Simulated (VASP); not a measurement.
# InP (Pmma) in VASP: a series of runs

Runs on InP. Level: PBE. Tasks: single point, relaxation of cell and atoms.

Everything below comes from runs of VASP 6.6.1. Logs are shortened: lines on timing, memory, paths and dates and some standing lists are left out, and cuts for length are marked.

### Step 1. The cell of the first run

The structure is orthorhombic, space group Pmma (No. 51). Conventional cell: a = 3.239 Å, b = 5.440 Å, c = 5.556 Å, α = 90.00°, β = 90.00°, γ = 90.00°. Within 3.7 Å of In (site symmetry mm2) lie 2 P at 2.81 Å and 6 In at 3.11 to 3.32 Å. Within 2.9 Å of P (site symmetry mm2) lie 2 P at 2.20 Å and 2 In at 2.81 Å.

### Step 2. Single point, PBE

INCAR

```
SYSTEM = InP
  PREC = Accurate
  ENCUT = 520
  EDIFF = 1E-6
  ISMEAR = 0
  SIGMA = 0.1
  LREAL = .FALSE.
  LASPH = .TRUE.
  NELM = 80
  ALGO = Normal
  ISIF = 2
  LWAVE = .FALSE.
  LCHARG = .FALSE.
  GGA = PE
  NBANDS = 26
```

KPOINTS

```
Automatic mesh
0
G
  6 4 4
  0 0 0
```

POSCAR

```
InP
1.0
    3.2394926505      0.0000000000      0.0000000000
    0.0000000000      5.4399355777      0.0000000000
    0.0000000000      0.0000000000      5.5562925571
In P
2 2
Direct
    0.2500000000      0.5000000000      0.2610461464
    0.7500000000      0.5000000000      0.7389538536
    0.7500000000      0.0000000000      0.8666463206
    0.2500000000      0.0000000000      0.1333536794
```

Potentials or basis: VASP PAW PBE potentials, release 64 (In_d, P).

Launch:

```console
$ cat potpaw_PBE.64/In_d/POTCAR potpaw_PBE.64/P/POTCAR > POTCAR
$ mpirun -np 1 vasp_std > vasp.out
```

OUTCAR:

```text
SYSTEM = InP
   PREC = Accurate
   ENCUT = 520
   EDIFF = 1E-6
   ISMEAR = 0
   LREAL = .FALSE.
   LASPH = .TRUE.
   NELM = 80
   ISIF = 2
   GGA = PE

 ion  position               nearest neighbor table
   1  0.250  0.500  0.261-   4 2.81   4 2.81   2 3.11   2 3.11   2 3.32   2 3.32
   2  0.750  0.500  0.739-   3 2.81   3 2.81   1 3.11   1 3.11   1 3.32   1 3.32
   3  0.750  0.000  0.867-   4 2.20   4 2.20   2 2.81   2 2.81
   4  0.250  0.000  0.133-   3 2.20   3 2.20   1 2.81   1 2.81

  LATTYP: Found a simple orthorhombic cell.
 ALAT       =     3.2394926505
 B/A-ratio  =     1.6792554158
 C/A-ratio  =     1.7151736882

  Lattice vectors:

 A1 = (   3.2394926505,   0.0000000000,   0.0000000000)
 A2 = (   0.0000000000,   5.4399355777,   0.0000000000)
 A3 = (   0.0000000000,   0.0000000000,   5.5562925571)

Analysis of symmetry for initial positions (statically):
=====================================================================
 Subroutine PRICEL returns:
 Original cell was already a primitive cell.

 Routine SETGRP: Setting up the symmetry group for a
 simple orthorhombic supercell.

 Subroutine GETGRP returns: Found  8 space group operations
 (whereof  4 operations were pure point group operations)
 out of a pool of  8 trial point group operations.

The static configuration has the point symmetry C_2h.
 The point group associated with its full space group is D_2h.

Analysis of symmetry for dynamics (positions and initial velocities):
=====================================================================
 Subroutine PRICEL returns:
 Original cell was already a primitive cell.

 Routine SETGRP: Setting up the symmetry group for a
 simple orthorhombic supercell.

 Subroutine GETGRP returns: Found  8 space group operations
 (whereof  4 operations were pure point group operations)
 out of a pool of  8 trial point group operations.

The dynamic configuration has the point symmetry C_2h.
 The point group associated with its full space group is D_2h.

 Subroutine INISYM returns: Found  8 space group operations
 (whereof  4 operations are pure point group operations),
 and found     1 'primitive' translations

----------------------------------------------------------------------------------------

                                     Primitive cell

  volume of cell :      97.9165

  direct lattice vectors                    reciprocal lattice vectors
     3.239492650  0.000000000  0.000000000     0.308690313  0.000000000  0.000000000
     0.000000000  5.439935578  0.000000000     0.000000000  0.183825706  0.000000000
     0.000000000  0.000000000  5.556292557     0.000000000  0.000000000  0.179976124

  length of vectors
     3.239492650  5.439935578  5.556292557     0.308690313  0.183825706  0.179976124

  position of ions in fractional coordinates (direct lattice)
     0.250000000  0.500000000  0.261046146
     0.750000000  0.500000000  0.738953854
     0.750000000  0.000000000  0.866646321
     0.250000000  0.000000000  0.133353679

  ion indices of the primitive-cell ions
   primitive index   ion index
                 1           1
                 2           2
                 3           3
                 4           4

----------------------------------------------------------------------------------------

 KPOINTS: Automatic mesh

Automatic generation of k-mesh.
 Grid dimensions read from file:
 generate k-points for:    6    4    4

 Generating k-lattice:

  Cartesian coordinates                     Fractional coordinates (reciprocal lattice)
     0.051448385  0.000000000  0.000000000     0.166666667  0.000000000  0.000000000
     0.000000000  0.045956427  0.000000000     0.000000000  0.250000000  0.000000000
     0.000000000  0.000000000  0.044994031     0.000000000  0.000000000  0.250000000

  Length of vectors
     0.051448385  0.045956427  0.044994031

  Shift w.r.t. Gamma in fractional coordinates (k-lattice)
     0.000000000  0.000000000  0.000000000

 Subroutine IBZKPT returns following result:
 ===========================================

 Found     36 irreducible k-points:

 Following reciprocal coordinates:
            Coordinates               Weight
  0.000000  0.000000  0.000000      1.000000
  0.166667  0.000000  0.000000      2.000000
  0.333333  0.000000  0.000000      2.000000
  0.500000  0.000000  0.000000      1.000000
  0.000000  0.250000  0.000000      2.000000
  0.166667  0.250000  0.000000      4.000000
[... 16 lines left out ...]
  0.333333  0.500000  0.250000      4.000000
  0.500000  0.500000  0.250000      2.000000
 [... further k-points ...]
   k-points           NKPTS =     36   k-points in BZ     NKDIM =     36   number of bands    NBANDS=     26
   number of dos      NEDOS =    301   number of ions     NIONS =      4
   total plane-waves  NPLWV =  40320
   dimension x,y,z NGX =    24 NGY =   40 NGZ =   42
   dimension x,y,z NGXF=    48 NGYF=   80 NGZF=   84
   ions per type =               2   2
   NGX,Y,Z   is equivalent  to a cutoff of  12.32, 12.22, 12.57 a.u.
   NGXF,Y,Z  is equivalent  to a cutoff of  24.63, 24.45, 25.13 a.u.
 SYSTEM =  InP
   PREC   = accura    normal or accurate (medium, high low for compatibility)
   ISTART =      0    job   : 0-new  1-cont  2-samecut
   ICHARG =      2    charge: 1-file 2-atom 10-const
   ISPIN  =      1    spin polarized calculation?
   LNONCOLLINEAR =      F non collinear calculations
   LSORBIT =      F    spin-orbit coupling
   LASPH  =      T    aspherical Exc in radial PAW
   ENCUT  =  520.0 eV  38.22 Ry    6.18 a.u.   6.02 10.11 10.33*2*pi/ulx,y,z
   NELM   =     80;   NELMIN=  2; NELMDL= -5     # of ELM steps
   EDIFF  = 0.1E-05   stopping-criterion for ELM
   LREAL  =      F    real-space projection
   EDIFFG = 0.1E-04   stopping-criterion for IOM
   NSW    =      0    number of steps for IOM
   IBRION =     -1    ionic relax: 0-MD 1-quasi-New 2-CG
   NFREE  =      0    steps in history (QN), initial steepest desc. (CG)
   ISIF   =      2    stress and relaxation
   ISYM   =      2    0-nonsym 1-usesym 2-fastsym
   POTIM  = 0.5000    time-step for ionic-motion
   TEBEG  =    0.0;   TEEND  =   0.0 temperature during run
   PSTRESS=    0.0 pullay stress
   NELECT =      36.0000    total number of electrons
   NUPDOWN=      -1.0000    fix difference up-down
   EMIN   =  10.00;   EMAX   =-10.00  energy-range for DOS
   EFERMI =   0.00;   METHOD = LEGACY
   ISMEAR =     0;   SIGMA  =   0.10  broadening in eV -4-tet -1-fermi 0-gaus
   EFERMI_NEDOS =   21; number of points for ismear=-14 and -15
   IALGO  =     38    algorithm
   IMIX   =      4    mixing-type and parameters
     AMIX     =   0.40;   BMIX     =  1.00
     AMIX_MAG =   1.60;   BMIX_MAG =  1.00
  volume/ion in A,a.u.               =      24.48       165.19
  Fermi-wavevector in a.u.,A,eV,Ry     =   1.172799  2.216269 18.714246  1.375458
  Thomas-Fermi vector in A             =   2.309222
   LORBIT       =      0    0 simple, 1 ext, 2 COOP (PROOUT), +10 PAW based schemes
   GGA     = PE    functional components
   LHFCALC =     F    Hartree Fock is set to
   AEXX    =    0.0000 exact exchange contribution
   IVDW    =     0    specifies the selected vdW correction
   LEPSILON=     F    determine dielectric tensor
   LRPA    =     F    only Hartree local field effects (RPA)
 non-spin polarized calculation
 Gauss-broadening in eV      SIGMA  =   0.10
  energy-cutoff  :      520.00
  volume of cell :       97.92
 maximum number of plane-waves:      2658
   NGX = 13   NGY = 21   NGZ = 21

 number of electron      35.9999986 magnetization

 Free energy of the ion-electron system (eV)
  ---------------------------------------------------
  ext. energy  EPLUGINS =         0.00000000
  ---------------------------------------------------
  free energy    TOTEN  =       -16.00953315 eV

  energy without entropy =      -16.00077167  energy(sigma->0) =      -16.00515241

 E-fermi :   6.1746     XC(G=0):  -9.5677

 val. band max:        6.1476373520   @ k =   0.3333   0.5000   0.2500
 cond. band min:       6.1899022043   @ k =   0.3333   0.0000   0.2500
 fundamental gap:      0.0422648523
 Fermi energy:         6.1745782026

 k-point     1 :       0.0000    0.0000    0.0000
  band No.  band energies     occupation
      1      -8.7639      2.00000
      2      -8.6962      2.00000
      3      -8.5361      2.00000
      4      -8.5251      2.00000
      5      -8.4972      2.00000
      6      -8.3235      2.00000
[... 18 lines left out ...]
     25      13.9125      0.00000
     26      14.2119      0.00000

 k-point     2 :       0.1667    0.0000    0.0000
  band No.  band energies     occupation
      1      -8.6880      2.00000
      2      -8.5974      2.00000
      3      -8.5496      2.00000
      4      -8.5040      2.00000
      5      -8.4364      2.00000
      6      -8.3593      2.00000
[... 18 lines left out ...]
     25      13.1604      0.00000
     26      14.6855      0.00000

 k-point     3 :       0.3333    0.0000    0.0000
  band No.  band energies     occupation
      1      -8.5733      2.00000
      2      -8.5688      2.00000
      3      -8.4528      2.00000
      4      -8.4257      2.00000
      5      -8.3942      2.00000
      6      -8.3781      2.00000
[... 18 lines left out ...]
     25      11.1719      0.00000
     26      12.2821      0.00000

 k-point     4 :       0.5000    0.0000    0.0000
  band No.  band energies     occupation
      1      -8.5452      2.00000
      2      -8.5452      2.00000
      3      -8.4524      2.00000
      4      -8.4524      2.00000
      5      -8.4088      2.00000
      6      -8.4088      2.00000
[... 18 lines left out ...]
     25      10.9179      0.00000
     26      10.9179      0.00000
[... 496 lines left out ...]
      1      -8.6050      2.00000
      2      -8.5705      2.00000
      3      -8.5541      2.00000
      4      -8.4966      2.00000
      5      -8.4180      2.00000
      6      -8.3757      2.00000
[... 18 lines left out ...]
     25      11.9628      0.00000
     26      12.6833      0.00000

 k-point    23 :       0.3333    0.5000    0.2500
  band No.  band energies     occupation
      1      -8.6555      2.00000
      2      -8.5560      2.00000
      3      -8.5030      2.00000
      4      -8.4469      2.00000
      5      -8.3817      2.00000
      6      -8.3774      2.00000
[... 18 lines left out ...]
     25      11.2030      0.00000
     26      12.7119      0.00000

 k-point    24 :       0.5000    0.5000    0.2500
  band No.  band energies     occupation
      1      -8.6448      2.00000
      2      -8.6448      2.00000
      3      -8.4949      2.00000
      4      -8.4949      2.00000
      5      -8.3533      2.00000
      6      -8.3533      2.00000
[... 18 lines left out ...]
     25      11.0184      0.00000
     26      11.0184      0.00000

 [... further k-points ...]

------------------------ aborting loop because EDIFF is reached ----------------------------------------

  FORCE on cell =-STRESS in cart. coord.  units (eV):
  Direction    XX          YY          ZZ          XY          YZ          ZX
  --------------------------------------------------------------------------------------
  -------------------------------------------------------------------------------------
  Total       -0.1020612     -0.1641186      0.2306549      0.0000000      0.0000000      0.0000000
  in kB       -1.6699960     -2.6854220      3.7741355      0.0000000      0.0000000      0.0000000
  external PRESSURE =      -0.1937608 kB  Pullay stress =       0.0000000 kB

 VOLUME and BASIS-vectors are now :
 -----------------------------------------------------------------------------
  energy-cutoff  :      520.00
  volume of cell :       97.92
      direct lattice vectors                 reciprocal lattice vectors
     3.239492650  0.000000000  0.000000000     0.308690313  0.000000000  0.000000000
     0.000000000  5.439935578  0.000000000     0.000000000  0.183825706  0.000000000
     0.000000000  0.000000000  5.556292557     0.000000000  0.000000000  0.179976124

 POSITION                                       TOTAL-FORCE (eV/Angst)
 -----------------------------------------------------------------------------------
      0.80987      2.71997      1.45045        -0.000000     -0.000000      0.057994
      2.42962      2.71997      4.10584        -0.000000      0.000000     -0.057994
      2.42962      0.00000      4.81534         0.000000     -0.000000      0.009049
      0.80987      0.00000      0.74095         0.000000     -0.000000     -0.009049
 -----------------------------------------------------------------------------------
    total drift:                                0.000000     -0.000000      0.000000

  FREE ENERGIE OF THE ION-ELECTRON SYSTEM (eV)
  ---------------------------------------------------
  free  energy   TOTEN  =       -16.0095331532 eV

  energy  without entropy=      -16.0007716689  energy(sigma->0) =      -16.00515241
```

Run time: 2.2 min. Hardware: 1 thread of Oxide Virtual Turin-like, shared host; peak memory 0.19 GiB.

Results:

```yaml
Free_energy: -16.0095 eV
Pressure: 0.0 GPa
Largest_force: 0.058 eV/Å
Band_gap_on_the_k_mesh: zero (bands 18 and 19 overlap by 2.28 eV)
```

Forces in eV/Å, atoms in the order of the input:
```
In   0.000  0.000  0.058
In   0.000  0.000 -0.058
P    0.000  0.000  0.009
P    0.000  0.000 -0.009
```

Stress tensor (GPa, compression positive):
```
-0.17  0.00  0.00
 0.00 -0.27  0.00
 0.00  0.00  0.38
```

Caveat: spin-orbit coupling is left out, which moves the levels of the heavy elements.

[end of part 1 of 3]

The gap in the log of VASP goes by the Fermi energy; the results here count the filled bands.